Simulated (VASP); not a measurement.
Here is a VASP 6.6.1 calculation.

The input INCAR:

```
PREC = Accurate
ENCUT = 1300
EDIFF = 1E-6
ISMEAR = -1
SIGMA = 0.05
LREAL = F
LASPH = T
NELM = 200
ALGO = Normal
ISIF = 2
LWAVE = F
LCHARG = F
LMAXMIX = 4
LDAU = T
LDAUTYPE = 2
LDAUL = 2 -1
LDAUU = 3.5 0
LDAUJ = 0 0
LDAUPRINT = 1
GGA = PS
NBANDS = 16
GGA_COMPAT = F
```

KPOINTS

```
Automatic mesh
0
Gamma
  10 10 9
```

POSCAR

```
WC
1.0
    2.9016135361      0.0000000000      0.0000000000
   -1.4508067681      2.5128710342      0.0000000000
    0.0000000000      0.0000000000      2.8255379072
W C
1 1
Direct
    0.0000000000      0.0000000000      0.0000000000
    0.6666666667      0.3333333333      0.5000000000
```

Potentials or basis: VASP PAW PBE potentials, release 64 (W_sv, C_h).

Launch:

```console
$ cat potpaw_PBE.64/W_sv/POTCAR potpaw_PBE.64/C_h/POTCAR > POTCAR
$ mpirun -np 1 vasp_std > vasp.out
```

Problem. Estimate the band gap on the k mesh.

Solution. Zero (bands 9 and 10 overlap by 1.09 eV).

Problem. What does it give for the pressure?

Solution. 8.6 GPa.

Stress tensor (GPa, compression positive):
```
 7.82  0.00  0.00
 0.00  7.82  0.00
 0.00  0.00 10.05
```

Caveat: the cell stands under pressure; the PAW data sets were made with another functional, which shifts forces and pressure a little; spin-orbit coupling is left out, which moves the levels of the heavy elements; U without spin polarisation on a metal has little footing; the U is typed as a test and isn't derived for this compound.

The PBEsol+U single point behind this (2 atoms in its input) took 94 s of wall time on one MPI rank of AMD EPYC 7R43 (Zen 3). The host was shared with other jobs, which can slow a run.
